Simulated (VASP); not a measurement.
Here is a VASP 6.6.1 calculation.

The input INCAR:

```
SYSTEM = GdCd
PREC = Accurate
ENCUT = 520
EDIFF = 1E-7
ISMEAR = -1
SIGMA = 0.05
LREAL = .FALSE.
LASPH = .TRUE.
NELM = 150
ALGO = Normal
ISIF = 2
LWAVE = .FALSE.
LCHARG = .TRUE.
ISPIN = 2
MAGMOM = 7 0
LORBIT = 11
LMAXMIX = 6
GGA = PS
LELF = .TRUE.
LVHAR = .TRUE.
NBANDS = 26
```

KPOINTS

```
regular mesh
0
G
  5 5 5
  0 0 0
```

File POSCAR:

```
GdCd
1.0
    3.7196287968      0.0151050916      0.0004006656
    0.0151050916      3.7517221080     -0.0110884193
    0.0004006656     -0.0110884193      3.8102292962
Gd Cd
1 1
Direct
    0.5275600000      0.5177400000      0.5009400000
    0.0186200000      0.0100500000      0.0062300000
```

Potentials or basis: VASP PAW PBE potentials, release 64 (Gd, Cd).

Run with:

```sh
$ cat potpaw_PBE.64/Gd/POTCAR potpaw_PBE.64/Cd/POTCAR > POTCAR
$ mpirun -np 1 vasp_std > vasp.out
```

Q: What does it give for the net moment?

A: 7.68 μB per cell.

Q: What does it give for the largest force?

A: 0.125 eV/Å.

Q: Estimate the site moments.

A: Gd +6.97; Cd +0.03 μB.

Forces on the atoms (eV/Å):
```
Gd  -0.086 -0.073  0.053
Cd   0.086  0.073 -0.053
```

Caveat: the PAW data sets were made with another functional, which shifts forces and pressure a little. The state reached can hang on the start; a lower one may exist.

Time and hardware: a run of the PBEsol single point behind this (2 atoms in its input) needed 2.4 min of wall time on one MPI rank of Intel Xeon 6975P-C (Granite Rapids). The host was shared with other jobs.
